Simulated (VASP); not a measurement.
# ZnS (P6_3mc) in VASP: further runs, part 2 of 2

VASP 6.6.1.

**3. Single point, LDA**

This run uses another cell than the first one, of 19.48 Å³/atom.

Contents of INCAR:

```
SYSTEM = ZnS
PREC = Accurate
ENCUT = 500
EDIFF = 1E-6
ISMEAR = 0
SIGMA = 0.1
LREAL = .FALSE.
LASPH = .TRUE.
NELM = 120
ALGO = Normal
ISIF = 2
LWAVE = .FALSE.
LCHARG = .TRUE.
GGA = CA
LELF = .TRUE.
LVHAR = .TRUE.
NBANDS = 26
GGA_COMPAT = .FALSE.
```

Contents of KPOINTS:

```
regular mesh
0
G
  6 6 4
  0 0 0
```

Contents of POSCAR:

```
ZnS
1.0
    3.8000000000      0.0000000000      0.0000000000
   -1.9000000000      3.2908965000      0.0000000000
    0.0000000000      0.0000000000      6.2300000000
Zn S
2 2
Direct
    0.3333333000      0.6666667000      0.0000000000
    0.6666667000      0.3333333000      0.5000000000
    0.3333333000      0.6666667000      0.3770000000
    0.6666667000      0.3333333000      0.8770000000
```

Potentials or basis: VASP PAW LDA potentials, release 64 (Zn, S).

Launch:

```
> cat potpaw_LDA.64/Zn/POTCAR potpaw_LDA.64/S/POTCAR > POTCAR
> mpirun -np 1 vasp_std > vasp.out
```

OUTCAR:

```text
SYSTEM = ZnS
   PREC = Accurate
   ENCUT = 500
   EDIFF = 1E-6
   ISMEAR = 0
   LREAL = .FALSE.
   LASPH = .TRUE.
   NELM = 120
   ISIF = 2
   GGA = CA

 ion  position               nearest neighbor table
   1  0.333  0.667  0.000-   4 2.32   4 2.32   4 2.32   3 2.35
   2  0.667  0.333  0.500-   3 2.32   3 2.32   3 2.32   4 2.35
   3  0.333  0.667  0.377-   2 2.32   2 2.32   2 2.32   1 2.35
   4  0.667  0.333  0.877-   1 2.32   1 2.32   1 2.32   2 2.35

  LATTYP: Found a hexagonal cell.
 ALAT       =     3.8000000000
 C/A-ratio  =     1.6394736842

  Lattice vectors:

 A1 = (   3.8000000000,   0.0000000000,   0.0000000000)
 A2 = (  -1.9000000000,   3.2908965000,   0.0000000000)
 A3 = (   0.0000000000,   0.0000000000,   6.2300000000)

Analysis of symmetry for initial positions (statically):
=====================================================================
 Subroutine PRICEL returns:
 Original cell was already a primitive cell.

 Routine SETGRP: Setting up the symmetry group for a
 hexagonal supercell.

 Subroutine GETGRP returns: Found 12 space group operations
 (whereof  6 operations were pure point group operations)
 out of a pool of 24 trial point group operations.

The static configuration has the point symmetry C_3v.
 The point group associated with its full space group is C_6v.

Analysis of symmetry for dynamics (positions and initial velocities):
=====================================================================
 Subroutine PRICEL returns:
 Original cell was already a primitive cell.

 Routine SETGRP: Setting up the symmetry group for a
 hexagonal supercell.

 Subroutine GETGRP returns: Found 12 space group operations
 (whereof  6 operations were pure point group operations)
 out of a pool of 24 trial point group operations.

The dynamic configuration has the point symmetry C_3v.
 The point group associated with its full space group is C_6v.

 Subroutine INISYM returns: Found 12 space group operations
 (whereof  6 operations are pure point group operations),
 and found     1 'primitive' translations

----------------------------------------------------------------------------------------

                                     Primitive cell

  volume of cell :      77.9087

  direct lattice vectors                    reciprocal lattice vectors
     3.800000000  0.000000000  0.000000000     0.263157895  0.151934283  0.000000000
    -1.900000000  3.290896500  0.000000000     0.000000000  0.303868566  0.000000000
     0.000000000  0.000000000  6.230000000     0.000000000  0.000000000  0.160513644

  length of vectors
     3.800000000  3.799999970  6.230000000     0.303868564  0.303868566  0.160513644

  position of ions in fractional coordinates (direct lattice)
     0.333333300  0.666666700  0.000000000
     0.666666700  0.333333300  0.500000000
     0.333333300  0.666666700  0.377000000
     0.666666700  0.333333300  0.877000000

  ion indices of the primitive-cell ions
   primitive index   ion index
                 1           1
                 2           2
                 3           3
                 4           4

----------------------------------------------------------------------------------------

 KPOINTS: regular mesh

Automatic generation of k-mesh.
 Grid dimensions read from file:
 generate k-points for:    6    6    4

 Generating k-lattice:

  Cartesian coordinates                     Fractional coordinates (reciprocal lattice)
     0.043859649  0.025322380  0.000000000     0.166666667  0.000000000  0.000000000
     0.000000000  0.050644761  0.000000000     0.000000000  0.166666667  0.000000000
     0.000000000  0.000000000  0.040128411     0.000000000  0.000000000  0.250000000

  Length of vectors
     0.050644761  0.050644761  0.040128411

  Shift w.r.t. Gamma in fractional coordinates (k-lattice)
     0.000000000  0.000000000  0.000000000

 Subroutine IBZKPT returns following result:
 ===========================================

 Found     21 irreducible k-points:

 Following reciprocal coordinates:
            Coordinates               Weight
  0.000000  0.000000  0.000000      1.000000
  0.166667  0.000000  0.000000      6.000000
  0.333333  0.000000  0.000000      6.000000
  0.500000  0.000000  0.000000      3.000000
  0.166667  0.166667  0.000000      6.000000
  0.333333  0.166667  0.000000     12.000000
[... 13 lines left out ...]
  0.333333  0.166667  0.500000     12.000000
  0.333333  0.333333  0.500000      2.000000
   k-points           NKPTS =     21   k-points in BZ     NKDIM =     21   number of bands    NBANDS=     26
   number of dos      NEDOS =    301   number of ions     NIONS =      4
   total plane-waves  NPLWV =  37632
   dimension x,y,z NGX =    28 NGY =   28 NGZ =   48
   dimension x,y,z NGXF=    56 NGYF=   56 NGZF=   96
   ions per type =               2   2
   NGX,Y,Z   is equivalent  to a cutoff of  12.25, 12.25, 12.81 a.u.
   NGXF,Y,Z  is equivalent  to a cutoff of  24.50, 24.50, 25.62 a.u.
 SYSTEM =  ZnS
   PREC   = accura    normal or accurate (medium, high low for compatibility)
   ISTART =      0    job   : 0-new  1-cont  2-samecut
   ICHARG =      2    charge: 1-file 2-atom 10-const
   ISPIN  =      1    spin polarized calculation?
   LNONCOLLINEAR =      F non collinear calculations
   LSORBIT =      F    spin-orbit coupling
   LASPH  =      T    aspherical Exc in radial PAW
   ENCUT  =  500.0 eV  36.75 Ry    6.06 a.u.   6.93  6.93 11.36*2*pi/ulx,y,z
   NELM   =    120;   NELMIN=  2; NELMDL= -5     # of ELM steps
   EDIFF  = 0.1E-05   stopping-criterion for ELM
   LREAL  =      F    real-space projection
   EDIFFG = 0.1E-04   stopping-criterion for IOM
   NSW    =      0    number of steps for IOM
   IBRION =     -1    ionic relax: 0-MD 1-quasi-New 2-CG
   NFREE  =      0    steps in history (QN), initial steepest desc. (CG)
   ISIF   =      2    stress and relaxation
   ISYM   =      2    0-nonsym 1-usesym 2-fastsym
   POTIM  = 0.5000    time-step for ionic-motion
   TEBEG  =    0.0;   TEEND  =   0.0 temperature during run
   PSTRESS=    0.0 pullay stress
   NELECT =      36.0000    total number of electrons
   NUPDOWN=      -1.0000    fix difference up-down
   EMIN   =  10.00;   EMAX   =-10.00  energy-range for DOS
   EFERMI =   0.00;   METHOD = LEGACY
   ISMEAR =     0;   SIGMA  =   0.10  broadening in eV -4-tet -1-fermi 0-gaus
   EFERMI_NEDOS =   21; number of points for ismear=-14 and -15
   IALGO  =     38    algorithm
   IMIX   =      4    mixing-type and parameters
     AMIX     =   0.40;   BMIX     =  1.00
     AMIX_MAG =   1.60;   BMIX_MAG =  1.00
  volume/ion in A,a.u.               =      19.48       131.44
  Fermi-wavevector in a.u.,A,eV,Ry     =   1.265650  2.391732 21.794772  1.601871
  Thomas-Fermi vector in A             =   2.398892
   LORBIT       =      0    0 simple, 1 ext, 2 COOP (PROOUT), +10 PAW based schemes
   GGA     = CA    functional components
   LHFCALC =     F    Hartree Fock is set to
   AEXX    =    0.0000 exact exchange contribution
   IVDW    =     0    specifies the selected vdW correction
   LEPSILON=     F    determine dielectric tensor
   LRPA    =     F    only Hartree local field effects (RPA)
 non-spin polarized calculation
 Gauss-broadening in eV      SIGMA  =   0.10
  energy-cutoff  :      500.00
  volume of cell :       77.91
 maximum number of plane-waves:      1996
 NGX is ok and might be reduce to    28

 number of electron      35.9999973 magnetization

 Free energy of the ion-electron system (eV)
  ---------------------------------------------------
  ext. energy  EPLUGINS =         0.00000000
  ---------------------------------------------------
  free energy    TOTEN  =       -16.36120857 eV

  energy without entropy =      -16.36120857  energy(sigma->0) =      -16.36120857

 E-fermi :   2.5202     XC(G=0): -10.0911

 val. band max:        2.0591530124   @ k =   0.0000   0.0000   0.0000
 cond. band min:       4.0836383467   @ k =   0.0000   0.0000   0.0000
 fundamental gap:      2.0244853343
 Fermi energy:         2.5201693998

 k-point     1 :       0.0000    0.0000    0.0000
  band No.  band energies     occupation
      1     -11.1586      2.00000
      2     -10.1848      2.00000
      3      -4.4836      2.00000
      4      -4.4836      2.00000
      5      -4.4769      2.00000
      6      -4.4072      2.00000
[... 598 lines left out ...]
     25      11.6599      0.00000
     26      11.6599      0.00000

------------------------ aborting loop because EDIFF is reached ----------------------------------------

  FORCE on cell =-STRESS in cart. coord.  units (eV):
  Direction    XX          YY          ZZ          XY          YZ          ZX
  --------------------------------------------------------------------------------------
  -------------------------------------------------------------------------------------
  Total       -1.5657604     -1.5657604     -1.8008394      0.0000000      0.0000000      0.0000000
  in kB      -32.1995662    -32.1995655    -37.0339221      0.0000000      0.0000000      0.0000000
  external PRESSURE =     -33.8110179 kB  Pullay stress =       0.0000000 kB

 VOLUME and BASIS-vectors are now :
 -----------------------------------------------------------------------------
  energy-cutoff  :      500.00
  volume of cell :       77.91
      direct lattice vectors                 reciprocal lattice vectors
     3.800000000  0.000000000  0.000000000     0.263157895  0.151934283  0.000000000
    -1.900000000  3.290896500  0.000000000     0.000000000  0.303868566  0.000000000
     0.000000000  0.000000000  6.230000000     0.000000000  0.000000000  0.160513644

 POSITION                                       TOTAL-FORCE (eV/Angst)
 -----------------------------------------------------------------------------------
     -0.00000      2.19393      0.00000         0.000000     -0.000000      0.085238
      1.90000      1.09697      3.11500         0.000000      0.000000      0.085238
     -0.00000      2.19393      2.34871        -0.000000      0.000000     -0.085238
      1.90000      1.09697      5.46371        -0.000000      0.000000     -0.085238
 -----------------------------------------------------------------------------------
    total drift:                               -0.000104      0.000060     -0.000194

  FREE ENERGIE OF THE ION-ELECTRON SYSTEM (eV)
  ---------------------------------------------------
  free  energy   TOTEN  =       -16.3612085738 eV

  energy  without entropy=      -16.3612085738  energy(sigma->0) =      -16.36120857
```

stdout:

```text
POSCAR found type information on POSCAR ZnS
 POSCAR found :  2 types and       4 ions
 scaLAPACK will be used
 LDA part: xc-table for (Slater(with rela. corr.)+CA(PZ))
 , standard interpolation
 POSCAR, INCAR and KPOINTS ok, starting setup
 FFT: planning ... GRIDC
 FFT: planning ... GRID_SOFT
 FFT: planning ... GRID
 WAVECAR not read
 entering main loop
```

Wall time 24 s (1 thread of Intel Xeon 8481C, shared host); peak memory 0.17 GiB.

What came out:

- Free energy: -16.3612 eV
- Pressure: -3.4 GPa
- Largest force: 0.085 eV/Å
- Band gap on the k mesh: 2.02 eV

Forces in eV/Å, atoms in the order of the input:
```
Zn   0.000  0.000  0.085
Zn   0.000  0.000  0.085
S    0.000  0.000 -0.085
S    0.000  0.000 -0.085
```

Levels at points of the mesh, in eV from the valence-band top:
```tsv
k point	band 14	band 15	band 16	band 17	band 18	band 19	band 20	band 21	band 22	band 23
(0.00, 0.00, 0.00)	-0.91	-0.91	-0.06	0.00	0.00	2.02	2.90	6.16	6.16	6.43
(0.50, 0.00, 0.00)	-4.26	-3.34	-2.30	-1.72	-0.93	3.45	4.11	4.95	6.83	7.28
(0.00, 0.00, 0.50)	-2.94	-0.48	-0.48	-0.48	-0.48	3.38	3.38	6.62	6.62	6.62
(0.50, 0.00, 0.50)	-5.02	-1.67	-1.67	-1.65	-1.65	3.36	3.36	5.04	5.04	8.75
```

Caveat: the cell stands under tension.
